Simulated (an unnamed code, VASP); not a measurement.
# One calculation of Hf4F3, two programs

```
CELL_PARAMETERS angstrom
4.99548 0.00000 0.00000
0.00000 4.99548 0.00000
0.00000 0.00000 4.99548
ATOMIC_POSITIONS crystal
Hf 0.29227 0.70773 0.29227
Hf 0.70773 0.29227 0.29227
Hf 0.29227 0.29227 0.70773
Hf 0.70773 0.70773 0.70773
F 0.00000 0.00000 0.50000
F 0.50000 0.00000 0.00000
F 0.00000 0.50000 0.00000
```

Change from the starting cell: species swapped into the Sn3As4 type (P-43m, No. 215).

Alike in both runs: functional PBE; k mesh 3 × 3 × 3; occupations gaussian, width 0.2 eV; no spin polarisation.

The unnamed code relaxed the structure, and its values are those at the end. VASP's run is a single point on that final structure, the one shown.

|  | VASP | unnamed code |
| --- | --- | --- |
| version | VASP 6.6.1 | unnamed code |
| potentials or method | VASP PAW PBE potentials, release 64 (Hf_pv, F) | scalar-relativistic, plane waves, PAW |
| plane-wave cutoff (eV) | 520 | 420 |
| valence electrons in the cell | 61 | 125 |

```tsv
	VASP	unnamed code	unnamed code less VASP
gap on the k mesh at the Fermi level (eV)	none	none	-
pressure (GPa)	-1.5	-0.1	+1.37
rms of the force components (eV/Å)	0.008	0.015	+0.0073
```

A gap of «none» marks a metal or a gap that the smearing closes. With one functional, cell and mesh, what is left measures potentials, basis and numerics. VASP's potentials hold 61 valence electrons a cell and the unnamed code's 125, so a difference there can come from the potentials and not from the codes.

The k mesh is coarse, so the values compare programs but aren't converged. Neither program's run includes spin-orbit coupling.

How long it took:

- unnamed code: 8.7 s of wall time on 1 thread of an AMD EPYC 9R45 (Zen 5), started by `dft run input.yaml --threads 1 --pin off --max-ram 2560MiB --backend cpu --events-out ev --progress --plain --runs-dir out`.

Each run was timed once on a host shared with other jobs, which can slow it. The unnamed code's time covers its whole relaxation, of 6 steps. The unnamed code was a development build. These times show the scale of the cost.
